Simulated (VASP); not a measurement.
# Ba16Ti15O48 (a cell with a defect) in VASP: single point with PBE

Aim: the single point of Ba16Ti15O48 (a cell with a defect) with PBE.

Everything below comes from runs of VASP 6.6.1. Logs are shortened: lines on timing, memory, paths and dates and some standing lists are left out, and cuts for length are marked.

## 1. The cell of the first run

The cell holds a defect, 79 atoms: a = 11.587 Å, b = 11.587 Å, c = 11.270 Å, α = 60.90°, β = 60.90°, γ = 58.20°.

## 2. Single point, PBE

Contents of INCAR:

```
SYSTEM = Ba16Ti15O48
PREC     = Accurate       ! precision mode
ENCUT    = 520            ! plane-wave cutoff, eV
EDIFF    = 1E-6           ! SCF threshold, eV
ISMEAR   = -1             ! smearing method
SIGMA    = 0.01           ! smearing width, eV
LREAL    = Auto         
LASPH    = .True.         ! aspherical terms in the spheres
NELM     = 120            ! most SCF steps
ALGO     = Normal         ! electronic algorithm
ISIF     = 2              ! what is computed and relaxed
LWAVE    = .False.        ! write WAVECAR
LCHARG   = .True.         ! write CHGCAR
GGA      = PE             ! functional
LELF     = .True.         ! ELF
LVHAR    = .True.       
NBANDS   = 359            ! bands
NELECT   = 632.0        
GGA_COMPAT= .False.
```

Contents of KPOINTS:

```
regular mesh
0
Gamma
  1 1 1
  0 0 0
```

Contents of POSCAR:

```
Ba16Ti15O48
1.0
    0.0000000000      7.9691230600      8.4107998800
    7.9691230600      0.0000000000      8.4107998800
    7.9691230600      7.9691230600      0.0000000000
Ba Ti O
16 15 48
Direct
    0.1499534404      0.1249085267      0.1198805154
    0.3782754611      0.3932334432      0.3737180713
    0.1406274904      0.1452454389      0.6103444741
    0.4090776831      0.4021607363      0.8414764777
    0.1440172080      0.6537749278      0.1124970891
    0.3808850955      0.8959435240      0.3700824771
    0.1472960645      0.6455439859      0.6168792349
    0.3942091284      0.8827559824      0.8857497734
    0.6479627260      0.1460943310      0.1032633443
    0.8672986621      0.4062919776      0.3615355429
    0.6401558095      0.1624766507      0.6049284896
    0.8999204668      0.3955111397      0.8482900823
    0.7100542522      0.6626362368      0.0350983769
    0.9159720285      0.8971961859      0.3434337963
    0.6366644556      0.6428824547      0.6034298340
    0.8983835400      0.9062052288      0.8526107532
    0.0247347172      0.0280210261      0.4808091136
    0.2699417337      0.2747171650      0.2396967760
    0.0273857303      0.0257651003      0.9757786003
    0.2707170314      0.2620012669      0.7464242448
    0.0133227701      0.5206273969      0.4877977384
    0.4983666526      0.6312344716      0.2674913915
    0.0482752017      0.5095239454      0.9837625693
    0.2795583638      0.7751313359      0.7357539785
    0.5198447963      0.0261781820      0.4864632930
    0.7797772986      0.2836461722      0.2129526343
    0.5206699562      0.0178257951      0.9959181187
    0.7703242005      0.2783550126      0.7255245786
    0.7626910246      0.7798932938      0.2339649362
    0.5371344819      0.5235605919      0.9791317256
    0.7814602437      0.7902801602      0.7034580982
    0.1569509470      0.3754387263      0.1013114721
    0.3750684679      0.1380973500      0.3720122278
    0.1291367905      0.3885450070      0.3565975834
    0.3957067664      0.1245518371      0.1219071503
    0.1233534127      0.1490809612      0.3662089859
    0.3814593950      0.3806052233      0.1300379139
    0.1342101257      0.3870216314      0.6073884110
    0.3780665131      0.1278166443      0.8769798608
    0.1357582067      0.3863300682      0.8613383296
    0.3893813118      0.1306455658      0.6170873974
    0.1329518063      0.1404661840      0.8605189859
    0.3764170998      0.3662970402      0.6325986902
    0.1364248031      0.8989700611      0.0936761736
    0.3436278308      0.6447352403      0.3986810726
    0.1151976744      0.9214202602      0.3653687532
    0.4521736348      0.6089468445      0.1262321653
    0.1176672977      0.6253865247      0.3670623233
    0.4477216471      0.8588200798      0.1168890342
    0.1377992393      0.8978557667      0.6107668144
    0.3796404918      0.6479737807      0.8859853398
    0.1252671070      0.8958709682      0.8643456698
    0.3794152164      0.6521895208      0.6365826468
    0.1447002983      0.6280118209      0.8688548870
    0.3847033917      0.8877397948      0.6281193417
    0.6647259735      0.3716988760      0.0858645187
    0.8617086325      0.1677946399      0.3645963105
    0.6206026139      0.4306927595      0.3068767266
    0.8938779673      0.1364567361      0.1179208139
    0.6210227440      0.1397069240      0.3666888199
    0.8966284234      0.3845719563      0.1048601896
    0.6535252384      0.3806085092      0.6149780742
    0.8789767178      0.1410173520      0.8724974274
    0.6307869414      0.3953264038      0.8587912607
    0.8843599427      0.1374337182      0.6228825619
    0.6245167091      0.1401124690      0.8643804896
    0.8865701576      0.3839009216      0.6179057942
    0.6712485776      0.8972443348      0.0787684512
    0.8656371167      0.6338067150      0.3651882735
    0.6252139392      0.8909271154      0.3549104661
    0.9105026050      0.6262531358      0.1011191179
    0.6186971887      0.6713182860      0.3051250367
    0.8839873959      0.8782860158      0.1289180316
    0.6467795132      0.8875299679      0.5928947804
    0.9049930339      0.6508692131      0.8227103654
    0.6482262030      0.8952309218      0.8323196376
    0.8823579776      0.6425202959      0.6008571655
    0.6422291268      0.6330882214      0.8534880192
    0.8866727862      0.8990851933      0.5978534171
```

Potentials or basis: VASP PAW PBE potentials, release 64 (Ba_sv, Ti_sv, O).

The run is started by

```sh
$ cat potpaw_PBE.64/Ba_sv/POTCAR potpaw_PBE.64/Ti_sv/POTCAR potpaw_PBE.64/O/POTCAR > POTCAR
$ mpirun -np 1 vasp_gam > vasp.out
```

OUTCAR:

```text
SYSTEM = Ba16Ti15O48
   PREC = Accurate
   ENCUT = 520
   EDIFF = 1E-6
   ISMEAR = -1
   LREAL = Auto
   LASPH = .True.
   NELM = 120
   ISIF = 2
   GGA = PE
   NELECT = 632.0

 ion  position               nearest neighbor table
   1  0.150  0.125  0.120-  46 2.64  39 2.73  36 2.78  32 2.85  35 2.86  44 2.86  61 2.89  59 2.91
                            42 2.94  40 3.01  57 3.10  49 3.19  17 3.38  19 3.43  26 3.47  27 3.49
   2  0.378  0.393  0.374-  58 2.75  43 2.77  38 2.78  48 2.80  60 2.80  37 2.80  47 2.81  45 2.86
                            41 2.93  33 2.99  34 3.01  22 3.19  56 3.32  18 3.38  21 3.42  25 3.44
   3  0.141  0.145  0.610-  33 2.74  38 2.75  42 2.75  67 2.78  55 2.83  36 2.83  41 2.83  34 2.88
                            50 2.88  52 2.93  65 2.95  63 3.04  17 3.40  19 3.42  24 3.47  28 3.47
   4  0.409  0.402  0.841-  64 2.63  53 2.66  66 2.72  62 2.73  54 2.78  43 2.80  51 2.95  32 2.99
                            37 3.00  40 3.16  39 3.20  35 3.24  28 3.39  23 3.40  24 3.50  20 3.53
   5  0.144  0.654  0.112-  48 2.60  51 2.68  44 2.70  73 2.75  52 2.84  37 2.89  54 2.90  71 2.95
                            34 2.99  69 3.13  32 3.21  23 3.47  19 3.49  21 3.53  24 3.54  18 3.55
   6  0.381  0.896  0.370-  72 2.69  70 2.72  49 2.76  35 2.77  33 2.78  50 2.80  36 2.88  55 2.88
                            53 2.96  46 2.96  45 3.01  22 3.18  17 3.33  24 3.43  27 3.52  18 3.56
   7  0.147  0.646  0.617-  45 2.40  75 2.62  54 2.73  50 2.83  53 2.85  43 2.90  79 2.91  40 2.94
                            46 3.06  48 3.12  38 3.13  77 3.18  31 3.44  23 3.44  24 3.57  17 3.59
   8  0.394  0.883  0.886-  39 2.70  44 2.73  76 2.77  51 2.81  49 2.82  78 2.83  55 2.93  42 2.94
                            41 2.99  47 3.00  52 3.16  74 3.17  30 3.37  19 3.44  24 3.49  27 3.49
   9  0.648  0.146  0.103-  56 2.63  63 2.67  60 2.80  37 2.84  73 2.85  64 2.86  66 2.87  59 2.87
[... 43 lines left out ...]
  31  0.781  0.790  0.703-  79 1.80  76 1.88  75 1.95  74 1.98  77 2.03  13 3.12  14 3.38   7 3.44
                            11 3.49  16 3.58   8 3.69  15 3.71  12 3.71
  32  0.157  0.375  0.101-  23 1.82  18 2.03   1 2.85   4 2.99  10 3.19   5 3.21
  33  0.375  0.138  0.372-  18 1.91  25 2.08   3 2.74   6 2.78   2 2.99   9 3.15
  34  0.129  0.389  0.357-  18 1.86  21 2.11   3 2.88  10 2.90   5 2.99   2 3.01
  35  0.396  0.125  0.122-  27 1.86  18 2.15   6 2.77   1 2.86   9 2.96   4 3.24
  36  0.123  0.149  0.366-  17 1.85  18 2.30   1 2.78   3 2.83   6 2.88  10 2.89
  37  0.381  0.381  0.130-  18 1.83   2 2.80   9 2.84   5 2.89   4 3.00
  38  0.134  0.387  0.607-  21 1.92  20 2.20   3 2.75  12 2.75   2 2.78   7 3.13
  39  0.378  0.128  0.877-  20 1.91  27 2.10   8 2.70   1 2.73  11 3.13   4 3.20
  40  0.136  0.386  0.861-  20 1.92  23 2.00  12 2.75   7 2.94   1 3.01   4 3.16
  41  0.389  0.131  0.617-  25 1.89  20 2.08   3 2.83   2 2.93   8 2.99  11 3.05
  42  0.133  0.140  0.861-  19 1.85  20 2.19   3 2.75  12 2.76   1 2.94   8 2.94
  43  0.376  0.366  0.633-  20 1.77  11 2.68   2 2.77   4 2.80   7 2.90
  44  0.136  0.899  0.094-  19 1.82   5 2.70  14 2.73   8 2.73   1 2.86
  45  0.344  0.645  0.399-  22 1.67   7 2.40   2 2.86   6 3.01
  46  0.115  0.921  0.365-  17 1.79  14 2.60   1 2.64   6 2.96   7 3.06
  47  0.452  0.609  0.126-  30 1.92  22 2.06   2 2.81  13 2.95   8 3.00
  48  0.118  0.625  0.367-  21 1.77   5 2.60  14 2.74   2 2.80   7 3.12
  49  0.448  0.859  0.117-  27 2.01  22 2.27  13 2.70   6 2.76   8 2.82   1 3.19
  50  0.138  0.898  0.611-  17 1.94  24 2.13  16 2.78   6 2.80   7 2.83   3 2.88
[... 319 lines left out ...]
  Thomas-Fermi vector in A             =   2.499747
   LORBIT       =      0    0 simple, 1 ext, 2 COOP (PROOUT), +10 PAW based schemes
   GGA     = PE    functional components
   LHFCALC =     F    Hartree Fock is set to
   AEXX    =    0.0000 exact exchange contribution
   IVDW    =     0    specifies the selected vdW correction
   LEPSILON=     F    determine dielectric tensor
   LRPA    =     F    only Hartree local field effects (RPA)
 non-spin polarized calculation
  energy-cutoff  :      520.00
  volume of cell :     1068.29
 maximum number of plane-waves:     14416
 NGX is ok and might be reduce to    90
   NGX = 43   NGY = 43   NGZ = 41

 number of electron     632.0000006 magnetization

 Free energy of the ion-electron system (eV)
  ---------------------------------------------------
  ext. energy  EPLUGINS =         0.00000000
  ---------------------------------------------------
  free energy    TOTEN  =      -599.55392931 eV

  energy without entropy =     -599.55392931  energy(sigma->0) =     -599.55392931

 E-fermi :   3.9444     XC(G=0): -10.9311

 val. band max:        3.5521024494   @ k =   0.0000   0.0000   0.0000
 cond. band min:       5.8791259120   @ k =   0.0000   0.0000   0.0000
 fundamental gap:      2.3270234626
 Fermi energy:         3.9444436348

 k-point     1 :       0.0000    0.0000    0.0000
  band No.  band energies     occupation
      1     -53.0078      2.00000
      2     -52.9960      2.00000
      3     -52.9288      2.00000
      4     -52.8918      2.00000
      5     -52.8786      2.00000
      6     -52.8746      2.00000
[... 320 lines left out ...]
    327       6.7252      0.00000
    328       6.7951      0.00000
 [bands above 328 left out]

------------------------ aborting loop because EDIFF is reached ----------------------------------------

  FORCE on cell =-STRESS in cart. coord.  units (eV):
  Direction    XX          YY          ZZ          XY          YZ          ZX
  --------------------------------------------------------------------------------------
  -------------------------------------------------------------------------------------
  Total       91.1548643     65.1905790     74.6442352      2.1008524      1.6893976    -14.4011048
  in kB      136.7105622     97.7703250    111.9485552      3.1507777      2.5336936    -21.5982234
  external PRESSURE =     115.4764808 kB  Pullay stress =       0.0000000 kB

 VOLUME and BASIS-vectors are now :
 -----------------------------------------------------------------------------
  energy-cutoff  :      520.00
  volume of cell :     1068.29
      direct lattice vectors                 reciprocal lattice vectors
     0.000000000  7.969123060  8.410799880    -0.062742161  0.062742161  0.059447378
     7.969123060  0.000000000  8.410799880     0.062742161 -0.062742161  0.059447378
     7.969123060  7.969123060  0.000000000     0.062742161  0.062742161 -0.059447378

 POSITION                                       TOTAL-FORCE (eV/Angst)
 -----------------------------------------------------------------------------------
      1.95075      2.15034      2.31181        -0.015181     -0.035697      0.031732
      6.11193      5.99273      6.48901        -0.022701     -0.022323     -0.003872
      6.02139      5.98459      2.40442        -0.013688     -0.003690     -0.035994
      9.91070      9.96582      6.82316         0.032821     -0.017925     -0.118875
      6.10652      2.04419      6.71007        -0.069738      0.006538     -0.038973
     10.08912      5.98455     10.73915         0.006362     -0.002748     -0.058689
[... 71 lines left out ...]
     11.84671     11.91955     10.72644        -0.016920     -0.023692      0.062603
     11.92929     11.83037     15.01965         0.028135      0.027814      0.068705
 -----------------------------------------------------------------------------------
    total drift:                               -0.008574     -0.011299     -0.003914

  FREE ENERGIE OF THE ION-ELECTRON SYSTEM (eV)
  ---------------------------------------------------
  free  energy   TOTEN  =      -599.5539293060 eV

  energy  without entropy=     -599.5539293060  energy(sigma->0) =     -599.55392931
```

Run time: 28 min. Hardware: 1 thread of AMD EPYC 7R43 (Zen 3), shared host; peak memory 1.4 GiB.

Results:

- Free energy: -599.5539 eV
- Largest force: 0.203 eV/Å

Forces in eV/Å, atoms in the order of the input:
```
Ba  -0.015 -0.036  0.032
Ba  -0.023 -0.022 -0.004
Ba  -0.014 -0.004 -0.036
Ba   0.033 -0.018 -0.119
Ba  -0.070  0.007 -0.039
Ba   0.006 -0.003 -0.059
Ba   0.053  0.005 -0.070
Ba  -0.034 -0.031 -0.017
Ba   0.012 -0.001 -0.091
Ba  -0.041 -0.003 -0.001
Ba  -0.058 -0.043 -0.066
Ba   0.008 -0.006 -0.013
Ba   0.040 -0.011 -0.199
Ba   0.037 -0.027 -0.108
Ba  -0.020 -0.021 -0.013
Ba  -0.090 -0.001 -0.060
Ti   0.079 -0.006 -0.047
Ti  -0.043 -0.023 -0.070
Ti   0.029 -0.054 -0.036
Ti  -0.027 -0.026 -0.121
Ti  -0.033 -0.038 -0.091
Ti   0.012  0.034 -0.004
Ti  -0.031 -0.056 -0.059
Ti   0.084  0.015 -0.043
Ti  -0.052 -0.026 -0.084
Ti  -0.013 -0.006 -0.058
Ti  -0.035 -0.027 -0.037
Ti   0.012  0.064 -0.040
Ti  -0.036 -0.009 -0.070
Ti  -0.001 -0.008 -0.087
Ti  -0.035  0.000 -0.055
O    0.017  0.043  0.004
O   -0.012  0.033  0.043
O    0.039 -0.018 -0.002
O    0.054 -0.022  0.033
O    0.017 -0.018  0.056
O   -0.021 -0.023  0.065
O    0.024  0.030  0.036
O    0.020  0.008  0.073
O    0.024  0.014  0.021
O    0.039  0.029  0.013
O    0.001  0.035  0.037
O    0.045 -0.020  0.082
O    0.001  0.064  0.020
O   -0.073 -0.058  0.067
O   -0.065  0.086 -0.024
O    0.031 -0.014  0.016
O    0.056  0.067  0.066
O    0.023 -0.041 -0.024
O   -0.010  0.002  0.004
O   -0.057 -0.012  0.012
O   -0.022  0.028  0.049
O   -0.082 -0.064  0.000
O    0.041 -0.005  0.060
O    0.010  0.013  0.066
O    0.082  0.006  0.032
O   -0.063  0.016 -0.005
O    0.002  0.027  0.018
O   -0.006 -0.036  0.038
O   -0.008  0.026  0.079
O   -0.013  0.033  0.051
O    0.017 -0.076  0.032
O   -0.003  0.008  0.057
O    0.022  0.052  0.045
O   -0.019 -0.024  0.056
O   -0.008  0.046  0.024
O   -0.005 -0.023  0.039
O    0.064  0.029 -0.063
O    0.025  0.038  0.094
O    0.061  0.019  0.039
O    0.055  0.102  0.089
O   -0.005  0.071 -0.009
O   -0.014 -0.038  0.043
O    0.015  0.020  0.005
O   -0.115 -0.006  0.098
O    0.041 -0.083  0.072
O    0.028  0.012  0.028
O   -0.017 -0.024  0.063
O    0.028  0.028  0.069
```

Levels at points of the mesh, in eV from the Fermi level:
| k point | band 313 | band 314 | band 315 | band 316 | band 317 | band 318 | band 319 | band 320 |
| --- | --- | --- | --- | --- | --- | --- | --- | --- |
| (0.00, 0.00, 0.00) | -0.66 | -0.64 | -0.55 | -0.39 | 1.93 | 2.22 | 2.34 | 2.40 |

Caveat: the k points lie up to 0.67 Å⁻¹ apart; the cell carries a net charge on a neutralising background, which shifts energy and pressure; the cell is charged against a uniform background, so pressure and absolute levels hang on convention; spin-orbit coupling is left out, which moves the levels of the heavy elements.
